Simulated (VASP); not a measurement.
# WSe2 in VASP: single point with PBEsol+D3(BJ)

Aim: the single point of WSe2 with PBEsol+D3(BJ).

Everything below comes from runs of VASP 6.6.1. Logs are shortened: lines on timing, memory, paths and dates and some standing lists are left out, and cuts for length are marked.

## Step 1: The cell of the first run

The cell holds a slab with vacuum, 3 atoms: a = 3.265 Å, b = 3.265 Å, c = 26.160 Å, α = 90.00°, β = 90.00°, γ = 120.00°.

## Step 2: Single point, PBEsol+D3(BJ)

Contents of INCAR:

```
  PREC = Accurate
  ENCUT = 400
  EDIFF = 1E-6
  ISMEAR = 0
  SIGMA = 0.04
  LREAL = False
  LASPH = True
  NELM = 120
  ALGO = Normal
  ISIF = 2
  LWAVE = False
  LCHARG = False
  LDIPOL = True
  IDIPOL = 3
  DIPOL = 0.5 0.5 0.364
  GGA = PS
  IVDW = 12
  NBANDS = 20
  GGA_COMPAT = False
  NELMDL = -8
```

Contents of KPOINTS:

```
Automatic mesh
0
Gamma
  12 12 1
```

Contents of POSCAR:

```
WSe2
1.0
    3.2647955722      0.0000000000      0.0000000000
   -1.6323977861      2.8273959037      0.0000000000
    0.0000000000      0.0000000000     26.1600000000
Se W
2 1
Direct
    0.6666666667      0.3333333333      0.3000933981
    0.6666666667      0.3333333333      0.4276072020
    0.3333333333      0.6666666667      0.3639623777
```

Potentials or basis: VASP PAW PBE potentials, release 64 (Se, W_sv).

Launch:

```
$ cat potpaw_PBE.64/Se/POTCAR potpaw_PBE.64/W_sv/POTCAR > POTCAR
$ mpirun -np 1 vasp_std > vasp.out
```

OUTCAR:

```text
PREC = Accurate
   ENCUT = 400
   EDIFF = 1E-6
   ISMEAR = 0
   LREAL = False
   LASPH = True
   NELM = 120
   ISIF = 2
   GGA = PS
   IVDW = 12
   NELMDL = -8
 IVDW          = 12

 ion  position               nearest neighbor table
   1  0.667  0.333  0.300-   3 2.52   3 2.52   3 2.52
   2  0.667  0.333  0.428-   3 2.51   3 2.51   3 2.51
   3  0.333  0.667  0.364-   2 2.51   2 2.51   2 2.51   1 2.52   1 2.52   1 2.52

  LATTYP: Found a hexagonal cell.
 ALAT       =     3.2647955722
 C/A-ratio  =     8.0127528421

  Lattice vectors:

 A1 = (   3.2647955722,   0.0000000000,   0.0000000000)
 A2 = (  -1.6323977861,   2.8273959037,   0.0000000000)
 A3 = (   0.0000000000,   0.0000000000,  26.1600000000)

Analysis of symmetry for initial positions (statically):
=====================================================================
 Subroutine PRICEL returns:
 Original cell was already a primitive cell.

 Routine SETGRP: Setting up the symmetry group for a
 hexagonal supercell.

 Subroutine GETGRP returns: Found  6 space group operations
 (whereof  6 operations were pure point group operations)
 out of a pool of 24 trial point group operations.

The static configuration has the point symmetry C_3v.

Analysis of symmetry for dynamics (positions and initial velocities):
=====================================================================
 Subroutine PRICEL returns:
 Original cell was already a primitive cell.

 Routine SETGRP: Setting up the symmetry group for a
 hexagonal supercell.

 Subroutine GETGRP returns: Found  6 space group operations
 (whereof  6 operations were pure point group operations)
 out of a pool of 24 trial point group operations.

The dynamic configuration has the point symmetry C_3v.

 Subroutine INISYM returns: Found  6 space group operations
 (whereof  6 operations are pure point group operations),
 and found     1 'primitive' translations

----------------------------------------------------------------------------------------

                                     Primitive cell

  volume of cell :     241.4795

  direct lattice vectors                    reciprocal lattice vectors
     3.264795572  0.000000000  0.000000000     0.306297892  0.176841170  0.000000000
    -1.632397786  2.827395904  0.000000000     0.000000000  0.353682340  0.000000000
     0.000000000  0.000000000 26.160000000     0.000000000  0.000000000  0.038226300

  length of vectors
     3.264795572  3.264795572 26.160000000     0.353682340  0.353682340  0.038226300

[... 80 lines left out ...]
   IBRION =     -1    ionic relax: 0-MD 1-quasi-New 2-CG
   NFREE  =      0    steps in history (QN), initial steepest desc. (CG)
   ISIF   =      2    stress and relaxation
   ISYM   =      2    0-nonsym 1-usesym 2-fastsym
   POTIM  = 0.5000    time-step for ionic-motion
   TEBEG  =    0.0;   TEEND  =   0.0 temperature during run
   PSTRESS=    0.0 pullay stress
   NELECT =      26.0000    total number of electrons
   NUPDOWN=      -1.0000    fix difference up-down
   EMIN   =  10.00;   EMAX   =-10.00  energy-range for DOS
   EFERMI =   0.00;   METHOD = LEGACY
   ISMEAR =     0;   SIGMA  =   0.04  broadening in eV -4-tet -1-fermi 0-gaus
   EFERMI_NEDOS =   21; number of points for ismear=-14 and -15
   IALGO  =     38    algorithm
   IMIX   =      4    mixing-type and parameters
     AMIX     =   0.40;   BMIX     =  1.00
     AMIX_MAG =   1.60;   BMIX_MAG =  1.00
  volume/ion in A,a.u.               =      80.49       543.19
  Fermi-wavevector in a.u.,A,eV,Ry     =   0.778824  1.471763  8.252836  0.606566
  Thomas-Fermi vector in A             =   1.881800
   LORBIT       =      0    0 simple, 1 ext, 2 COOP (PROOUT), +10 PAW based schemes
   GGA     = PS    functional components
   LHFCALC =     F    Hartree Fock is set to
   AEXX    =    0.0000 exact exchange contribution
   IVDW    =    12    specifies the selected vdW correction
   LEPSILON=     F    determine dielectric tensor
   LRPA    =     F    only Hartree local field effects (RPA)
 non-spin polarized calculation
 Gauss-broadening in eV      SIGMA  =   0.04
  energy-cutoff  :      400.00
  volume of cell :      241.48
 maximum number of plane-waves:      4421
 NGX is ok and might be reduce to    24
   NGX = 11   NGY = 11   NGZ = 85

 number of electron      26.0000004 magnetization

 dipolmoment           0.000000      0.000000      0.000283 electrons x Angstroem

 Free energy of the ion-electron system (eV)
  ---------------------------------------------------
  ext. energy  EPLUGINS =         0.00000000
  ---------------------------------------------------
  free energy    TOTEN  =       -23.23174419 eV

  energy without entropy =      -23.23174419  energy(sigma->0) =      -23.23174419

 E-fermi :  -2.1741     XC(G=0):  -3.1068

 val. band max:       -2.3852192967   @ k =   0.3333   0.3333   0.0000
 cond. band min:      -0.6882504756   @ k =   0.3333   0.3333   0.0000
 fundamental gap:      1.6969688211
 Fermi energy:        -2.1740981787

 k-point     1 :       0.0000    0.0000    0.0000
  band No.  band energies     occupation
      1     -76.3129      2.00000
      2     -40.5849      2.00000
      3     -40.4303      2.00000
      4     -40.4303      2.00000
      5     -17.3220      2.00000
      6     -15.9993      2.00000
[... 426 lines left out ...]
     19       4.1670      0.00000
     20       6.3467      0.00000

------------------------ aborting loop because EDIFF is reached ----------------------------------------

 vacuum level on the upper side and lower side of the slab       (xc-potential included)        -0.007        -0.012

 Edisp (eV)   -0.86424

 E8    (eV) :    -0.6028

  FORCE on cell =-STRESS in cart. coord.  units (eV):
  Direction    XX          YY          ZZ          XY          YZ          ZX
  --------------------------------------------------------------------------------------
  -------------------------------------------------------------------------------------
  Total      -0.45679    -0.45679     0.39008    -0.00000     0.00000     0.00000
  in kB      -3.03075    -3.03075     2.58815    -0.00000     0.00000     0.00000
  external pressure =       -1.16 kB  Pullay stress =        0.00 kB

 VOLUME and BASIS-vectors are now :
 -----------------------------------------------------------------------------
  energy-cutoff  :      400.00
  volume of cell :      241.48
      direct lattice vectors                 reciprocal lattice vectors
     3.264795572  0.000000000  0.000000000     0.306297892  0.176841170  0.000000000
    -1.632397786  2.827395904  0.000000000     0.000000000  0.353682340  0.000000000
     0.000000000  0.000000000 26.160000000     0.000000000  0.000000000  0.038226300

 POSITION                                       TOTAL-FORCE (eV/Angst)
 -----------------------------------------------------------------------------------
      1.63240      0.94247      7.85044        -0.000000      0.000000     -0.081372
      1.63240      0.94247     11.18620         0.000000     -0.000000      0.171044
     -0.00000      1.88493      9.52126         0.000000     -0.000000     -0.089672
 -----------------------------------------------------------------------------------
    total drift:                                0.000000     -0.000000     -0.000002

  FREE ENERGIE OF THE ION-ELECTRON SYSTEM (eV)
  ---------------------------------------------------
  free  energy   TOTEN  =       -24.0959891823 eV

  energy  without entropy=      -24.0959891823  energy(sigma->0) =      -24.09598918

 vacuum level on the upper side and lower side of the slab         2.749         2.743
```

Run time: 1.7 min. Hardware: 1 thread of Intel Xeon (Emerald Rapids), shared host; peak memory 0.34 GiB.

Results:

```yaml
Free_energy: -24.0960 eV
Largest_force: 0.171 eV/Å
Band_gap_on_the_k_mesh: 1.70 eV
Dispersion_energy_per_atom: -0.288 eV
```

Forces on the atoms (eV/Å):
```
Se   0.000  0.000 -0.081
Se   0.000  0.000  0.171
W    0.000  0.000 -0.090
```

Caveat: the PAW data sets were made with another functional, which shifts forces and pressure a little; spin-orbit coupling is left out, which moves the levels of the heavy elements.
